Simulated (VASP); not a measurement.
Runs of VASP 6.6.1 on Ag. The structure is that of space group I4/mmm (No. 139), or close to it. The cells are those of the table. 

```tsv
cell	further INCAR settings	gap on the mesh (eV)	pressure (GPa)
a = 3.131, b = 3.131, c = 3.317 Å, angles 58.0, 58.0, 64.0°, 1 atom	ALGO = Fast; EDIFF = 1e-07; NBANDS = 12	none	-10.8
a = 3.102, b = 3.102, c = 3.262 Å, angles 58.3, 58.3, 63.5°, 1 atom	ALGO = Fast; EDIFF = 1e-07; NBANDS = 12	none	-10.3
a = 3.044, b = 3.044, c = 3.152 Å, angles 58.8, 58.8, 62.4°, 1 atom	ALGO = Fast; EDIFF = 1e-07; NBANDS = 12	none	-8.6
a = 3.160, b = 3.160, c = 3.372 Å, angles 57.8, 57.8, 64.5°, 1 atom	ALGO = Fast; EDIFF = 1e-06; NBANDS = 12	none	(a)
```

Alike in all rows: task single point; level PBE; potentials or basis VASP PAW PBE potentials, release 64 (Ag); no spin polarisation; k mesh 24 × 24 × 24; cutoff (eV) 520; smearing gaussian 0.15 eV.

Estimate the missing entries.

(a) -11.1.

Caveats: the cell stands under tension.

A k mesh can miss the band edges, and the runs leave out spin-orbit coupling on Ag.

A gap of «none» marks levels without a gap at the run's occupations.

Timing: 4 timed runs behind this (PBE single point) needed 69 to 87 s of wall time each, on one MPI rank of Intel Xeon 6975P-C (Granite Rapids). Launch command: `mpirun -np 1 vasp_std > vasp.out`. The hosts were shared with other jobs, which can slow a run.
